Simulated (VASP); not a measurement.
# Na (Fm-3m) in VASP: single point with PBEsol

Aim: the single point of Na with PBEsol.

Program: VASP 6.6.1. These are calculated values, not measurements. Logs are shortened: lines on timing, memory, paths and dates and some standing lists are left out, and cuts for length are marked.

**1. The cell of the first run**

The structure is cubic, space group Fm-3m (No. 225). Conventional cell: a = 5.248 Å, b = 5.248 Å, c = 5.248 Å, α = 90.00°, β = 90.00°, γ = 90.00°. Na (site symmetry m-3m) has 12 Na at 3.71 Å within 4.9 Å.

This isn't the form of Na at room conditions, which is bcc.

**2. Single point, PBEsol**

The input, INCAR:

```
  ALGO = Normal
  EDIFF = 1E-6
  ENCUT = 520
  GGA = PS
  ISIF = 2
  ISMEAR = 0
  LASPH = True
  LCHARG = False
  LREAL = False
  LWAVE = False
  NBANDS = 10
  NELM = 100
  PREC = Accurate
  SIGMA = 0.1
```

The input, KPOINTS:

```
k-points
0
Gamma
  14 14 14
```

The input, POSCAR:

```
Na
1.0
    0.0000000000      2.6238630791      2.6238630791
    2.6238630791      0.0000000000      2.6238630791
    2.6238630791      2.6238630791      0.0000000000
Na
1
Direct
    0.0000000000      0.0000000000      0.0000000000
```

Potentials or basis: VASP PAW PBE potentials, release 64 (Na_pv).

The run is started by

```console
$ cat potpaw_PBE.64/Na_pv/POTCAR > POTCAR
$ mpirun -np 1 vasp_std > vasp.out
```

OUTCAR:

```text
EDIFF = 1E-6
   ENCUT = 520
   GGA = PS
   ISIF = 2
   ISMEAR = 0
   LASPH = True
   LREAL = False
   NELM = 100
   PREC = Accurate

 ion  position               nearest neighbor table
   1  0.000  0.000  0.000-

  LATTYP: Found a face centered cubic cell.
 ALAT       =     5.2477261582

  Lattice vectors:

 A1 = (   0.0000000000,   2.6238630791,   2.6238630791)
 A2 = (   2.6238630791,   0.0000000000,   2.6238630791)
 A3 = (   2.6238630791,   2.6238630791,   0.0000000000)

Analysis of symmetry for initial positions (statically):
=====================================================================
 Subroutine PRICEL returns:
 Original cell was already a primitive cell.

 Routine SETGRP: Setting up the symmetry group for a
 face centered cubic supercell.

 Subroutine GETGRP returns: Found 48 space group operations
 (whereof 48 operations were pure point group operations)
 out of a pool of 48 trial point group operations.

The static configuration has the point symmetry O_h .

Analysis of symmetry for dynamics (positions and initial velocities):
=====================================================================
 Subroutine PRICEL returns:
 Original cell was already a primitive cell.

 Routine SETGRP: Setting up the symmetry group for a
 face centered cubic supercell.

 Subroutine GETGRP returns: Found 48 space group operations
 (whereof 48 operations were pure point group operations)
 out of a pool of 48 trial point group operations.

The dynamic configuration has the point symmetry O_h .

 Subroutine INISYM returns: Found 48 space group operations
 (whereof 48 operations are pure point group operations),
 and found     1 'primitive' translations

----------------------------------------------------------------------------------------

                                     Primitive cell

  volume of cell :      36.1288

  direct lattice vectors                    reciprocal lattice vectors
     0.000000000  2.623863079  2.623863079    -0.190558724  0.190558724  0.190558724
     2.623863079  0.000000000  2.623863079     0.190558724 -0.190558724  0.190558724
     2.623863079  2.623863079  0.000000000     0.190558724  0.190558724 -0.190558724

  length of vectors
     3.710702752  3.710702752  3.710702752     0.330057392  0.330057392  0.330057392

  position of ions in fractional coordinates (direct lattice)
     0.000000000  0.000000000  0.000000000

  ion indices of the primitive-cell ions
   primitive index   ion index
                 1           1

----------------------------------------------------------------------------------------

 KPOINTS: k-points

Automatic generation of k-mesh.
 Grid dimensions read from file:
 generate k-points for:   14   14   14

 Generating k-lattice:

  Cartesian coordinates                     Fractional coordinates (reciprocal lattice)
    -0.013611337  0.013611337  0.013611337     0.071428571  0.000000000  0.000000000
     0.013611337 -0.013611337  0.013611337     0.000000000  0.071428571  0.000000000
     0.013611337  0.013611337 -0.013611337     0.000000000  0.000000000  0.071428571

  Length of vectors
     0.023575528  0.023575528  0.023575528

  Shift w.r.t. Gamma in fractional coordinates (k-lattice)
     0.000000000  0.000000000  0.000000000

 Subroutine IBZKPT returns following result:
 ===========================================

 Found    104 irreducible k-points:

 Following reciprocal coordinates:
            Coordinates               Weight
  0.000000  0.000000  0.000000      1.000000
  0.071429  0.000000  0.000000      8.000000
  0.142857  0.000000  0.000000      8.000000
  0.214286  0.000000  0.000000      8.000000
  0.285714  0.000000  0.000000      8.000000
  0.357143  0.000000  0.000000      8.000000
[... 16 lines left out ...]
  0.214286  0.142857  0.000000     24.000000
  0.285714  0.142857  0.000000     24.000000
 [... further k-points ...]
   k-points           NKPTS =    104   k-points in BZ     NKDIM =    104   number of bands    NBANDS=     10
   number of dos      NEDOS =    301   number of ions     NIONS =      1
   total plane-waves  NPLWV =  21952
   dimension x,y,z NGX =    28 NGY =   28 NGZ =   28
   dimension x,y,z NGXF=    56 NGYF=   56 NGZF=   56
   ions per type =               1
   NGX,Y,Z   is equivalent  to a cutoff of  12.54, 12.54, 12.54 a.u.
   NGXF,Y,Z  is equivalent  to a cutoff of  25.09, 25.09, 25.09 a.u.
 SYSTEM =  unknown system
   PREC   = accura    normal or accurate (medium, high low for compatibility)
   ISTART =      0    job   : 0-new  1-cont  2-samecut
   ICHARG =      2    charge: 1-file 2-atom 10-const
   ISPIN  =      1    spin polarized calculation?
   LNONCOLLINEAR =      F non collinear calculations
   LSORBIT =      F    spin-orbit coupling
   LASPH  =      T    aspherical Exc in radial PAW
   ENCUT  =  520.0 eV  38.22 Ry    6.18 a.u.   6.90  6.90  6.90*2*pi/ulx,y,z
   NELM   =    100;   NELMIN=  2; NELMDL= -5     # of ELM steps
   EDIFF  = 0.1E-05   stopping-criterion for ELM
   LREAL  =      F    real-space projection
   EDIFFG = 0.1E-04   stopping-criterion for IOM
   NSW    =      0    number of steps for IOM
   IBRION =     -1    ionic relax: 0-MD 1-quasi-New 2-CG
   NFREE  =      0    steps in history (QN), initial steepest desc. (CG)
   ISIF   =      2    stress and relaxation
   ISYM   =      2    0-nonsym 1-usesym 2-fastsym
   POTIM  = 0.5000    time-step for ionic-motion
   TEBEG  =    0.0;   TEEND  =   0.0 temperature during run
   PSTRESS=    0.0 pullay stress
   NELECT =       7.0000    total number of electrons
   NUPDOWN=      -1.0000    fix difference up-down
   EMIN   =  10.00;   EMAX   =-10.00  energy-range for DOS
   EFERMI =   0.00;   METHOD = LEGACY
   ISMEAR =     0;   SIGMA  =   0.10  broadening in eV -4-tet -1-fermi 0-gaus
   EFERMI_NEDOS =   21; number of points for ismear=-14 and -15
   IALGO  =     38    algorithm
   IMIX   =      4    mixing-type and parameters
     AMIX     =   0.40;   BMIX     =  1.00
     AMIX_MAG =   1.60;   BMIX_MAG =  1.00
  volume/ion in A,a.u.               =      36.13       243.81
  Fermi-wavevector in a.u.,A,eV,Ry     =   0.947305  1.790146 12.209680  0.897386
  Thomas-Fermi vector in A             =   2.075385
   LORBIT       =      0    0 simple, 1 ext, 2 COOP (PROOUT), +10 PAW based schemes
   GGA     = PS    functional components
   LHFCALC =     F    Hartree Fock is set to
   AEXX    =    0.0000 exact exchange contribution
   IVDW    =     0    specifies the selected vdW correction
   LEPSILON=     F    determine dielectric tensor
   LRPA    =     F    only Hartree local field effects (RPA)
 non-spin polarized calculation
 Gauss-broadening in eV      SIGMA  =   0.10
  energy-cutoff  :      520.00
  volume of cell :       36.13
 maximum number of plane-waves:       990
   NGX = 13   NGY = 13   NGZ = 13

 number of electron       7.0000002 magnetization

 Free energy of the ion-electron system (eV)
  ---------------------------------------------------
  ext. energy  EPLUGINS =         0.00000000
  ---------------------------------------------------
  free energy    TOTEN  =        -1.40238784 eV

  energy without entropy =       -1.40009376  energy(sigma->0) =       -1.40124080

 E-fermi :   0.3671     XC(G=0):  -6.5692

 val. band max:        0.2865974966   @ k =   0.5000   0.3571   0.1429
 cond. band min:       0.3938376363   @ k =   0.5000   0.2857   0.0714
 fundamental gap:      0.1072401397
 Fermi energy:         0.3671355204

 k-point     1 :       0.0000    0.0000    0.0000
  band No.  band energies     occupation
      1     -24.3820      2.00000
      2     -24.3820      2.00000
      3     -24.3820      2.00000
      4      -2.9544      2.00000
      5      11.6288      0.00000
      6      11.6288      0.00000
      7      11.6288      0.00000
      8      12.7392      0.00000
      9      13.2896      0.00000
     10      13.2896      0.00000

 k-point     2 :       0.0714    0.0000    0.0000
  band No.  band energies     occupation
      1     -24.3839      2.00000
      2     -24.3823      2.00000
      3     -24.3823      2.00000
      4      -2.8679      2.00000
      5      10.2972      0.00000
      6      11.4549      0.00000
      7      11.4550      0.00000
      8      12.8477      0.00000
      9      13.5959      0.00000
     10      13.5959      0.00000

 k-point     3 :       0.1429    0.0000    0.0000
  band No.  band energies     occupation
      1     -24.3894      2.00000
      2     -24.3830      2.00000
      3     -24.3830      2.00000
      4      -2.6092      2.00000
      5       8.5206      0.00000
      6      11.1408      0.00000
      7      11.1409      0.00000
      8      12.4901      0.00000
      9      14.2163      0.00000
     10      14.2164      0.00000

 k-point     4 :       0.2143    0.0000    0.0000
  band No.  band energies     occupation
      1     -24.3972      2.00000
      2     -24.3841      2.00000
      3     -24.3841      2.00000
      4      -2.1810      2.00000
      5       6.8030      0.00000
      6      10.8718      0.00000
      7      10.8718      0.00000
      8      12.1460      0.00000
      9      13.7495      0.00000
     10      13.7495      0.00000
[... 222 lines left out ...]
 k-point    22 :       0.1429    0.1429    0.0000
  band No.  band energies     occupation
      1     -24.3892      2.00000
      2     -24.3847      2.00000
      3     -24.3847      2.00000
      4      -2.4946      2.00000
      5       9.4659      0.00000
      6       9.9749      0.00000
      7       9.9749      0.00000
      8      11.3390      0.00000
      9      13.1203      0.00000
     10      15.7712      0.00000

 k-point    23 :       0.2143    0.1429    0.0000
  band No.  band energies     occupation
      1     -24.3942      2.00000
      2     -24.3860      2.00000
      3     -24.3857      2.00000
      4      -2.1810      2.00000
      5       8.0966      0.00000
      6       9.5830      0.00000
      7       9.8553      0.00000
      8      10.9362      0.00000
      9      12.6522      0.00000
     10      15.5940      0.00000

 k-point    24 :       0.2857    0.1429    0.0000
  band No.  band energies     occupation
      1     -24.4013      2.00000
      2     -24.3874      2.00000
      3     -24.3869      2.00000
      4      -1.7001      2.00000
      5       6.4828      0.00000
      6       9.3269      0.00000
      7       9.4508      0.00000
      8      10.6581      0.00000
      9      13.1149      0.00000
     10      15.3654      0.00000

 [... further k-points ...]

------------------------ aborting loop because EDIFF is reached ----------------------------------------

  FORCE on cell =-STRESS in cart. coord.  units (eV):
  Direction    XX          YY          ZZ          XY          YZ          ZX
  --------------------------------------------------------------------------------------
  -------------------------------------------------------------------------------------
  Total        0.0044646      0.0044646      0.0044646      0.0000000     -0.0000000      0.0000000
  in kB        0.1979871      0.1979871      0.1979871      0.0000000     -0.0000000      0.0000000
  external PRESSURE =       0.1979871 kB  Pullay stress =       0.0000000 kB

 VOLUME and BASIS-vectors are now :
 -----------------------------------------------------------------------------
  energy-cutoff  :      520.00
  volume of cell :       36.13
      direct lattice vectors                 reciprocal lattice vectors
     0.000000000  2.623863079  2.623863079    -0.190558724  0.190558724  0.190558724
     2.623863079  0.000000000  2.623863079     0.190558724 -0.190558724  0.190558724
     2.623863079  2.623863079  0.000000000     0.190558724  0.190558724 -0.190558724

 POSITION                                       TOTAL-FORCE (eV/Angst)
 -----------------------------------------------------------------------------------
      0.00000      0.00000      0.00000        -0.000000     -0.000000     -0.000000
 -----------------------------------------------------------------------------------
    total drift:                               -0.000000     -0.000000     -0.000000

  FREE ENERGIE OF THE ION-ELECTRON SYSTEM (eV)
  ---------------------------------------------------
  free  energy   TOTEN  =        -1.4023878416 eV

  energy  without entropy=       -1.4000937646  energy(sigma->0) =       -1.40124080
```

It took 8.9 s on 1 thread of Intel Xeon 6975P-C (Granite Rapids), shared host; peak memory 0.16 GiB.

What came out:

```yaml
Free_energy: -1.4024 eV
Pressure: 0.0 GPa
Band_gap_on_the_k_mesh: zero (an odd number of electrons rules out a gap without spin polarisation)
```

Levels at points of the mesh, in eV from the Fermi level:
| k point | band 1 | band 2 | band 3 | band 4 | band 5 | band 6 | band 7 | band 8 | band 9 |
| --- | --- | --- | --- | --- | --- | --- | --- | --- | --- |
| (0.00, 0.00, 0.00) | -24.75 | -24.75 | -24.75 | -3.32 | 11.26 | 11.26 | 11.26 | 12.37 | 12.92 |
| (0.50, 0.00, 0.00) | -24.79 | -24.75 | -24.75 | 0.56 | 1.01 | 10.28 | 10.28 | 11.38 | 11.42 |
| (0.50, 0.50, 0.00) | -24.79 | -24.76 | -24.76 | 1.80 | 2.37 | 6.35 | 7.28 | 7.28 | 9.36 |

Caveat: the PAW data sets were made with another functional, which shifts forces and pressure a little.

The gap in the log of VASP goes by the Fermi energy; the results here count the filled bands.